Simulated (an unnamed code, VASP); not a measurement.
## Mn: VASP beside the unnamed code

```xyz
4
Lattice="2.4535 0.0000 0.0000 -1.2267 2.1248 0.0000 0.0000 0.0000 7.9170" Properties=species:S:1:pos:R:3 pbc="T T T"
Mn    0.0000    0.0000    0.0000
Mn    0.0000    1.4165    1.9793
Mn    0.0000    0.0000    3.9585
Mn    1.2267    0.7083    5.9378
```

Alike in both runs: functional PBEsol; k mesh 21 × 21 × 5; occupations gaussian, width 0.1 eV; no spin polarisation.

The unnamed code relaxed the structure, and its values are those at the end. VASP's run is a single point on that final structure, the one shown.

```csv
,VASP,unnamed code
version,VASP 6.6.1,unnamed code
potentials or method,"VASP PAW PBE potentials, release 64 (Mn_pv)","scalar-relativistic, plane waves, PAW"
plane-wave cutoff (eV),520,420
valence electrons in the cell,52,60
```

The unnamed code gave:

| Property | Result |
| --- | --- |
| gap on the k mesh at the Fermi level (eV) | none |
| pressure (GPa) | 0.0 |

Estimate VASP's values.

gap on the k mesh at the Fermi level (eV): none; pressure (GPa): -0.1.

VASP's potentials were made for PBE, not for PBEsol. A gap of «none» marks a metal or a gap that the smearing closes. VASP's potentials hold 52 valence electrons a cell and the unnamed code's 60, so a difference there can come from the potentials and not from the codes.

Time and hardware:

|  | VASP | unnamed code |
| --- | --- | --- |
| wall time | not given | 24 s |
| run on | 1 core | 2 threads |
| processor | Intel Xeon 8259CL | Arm Neoverse V2 |
| launch command | `mpirun -np 1 vasp_std > vasp.out` | `dft run input.yaml --threads 2 --pin off --max-ram 4096MiB --backend cpu --events-out ev --progress --plain --runs-dir out` |

Each run was timed once on a shared host, so it is rough. The unnamed code's time covers its whole relaxation, of 4 steps. The unnamed code was a development build.
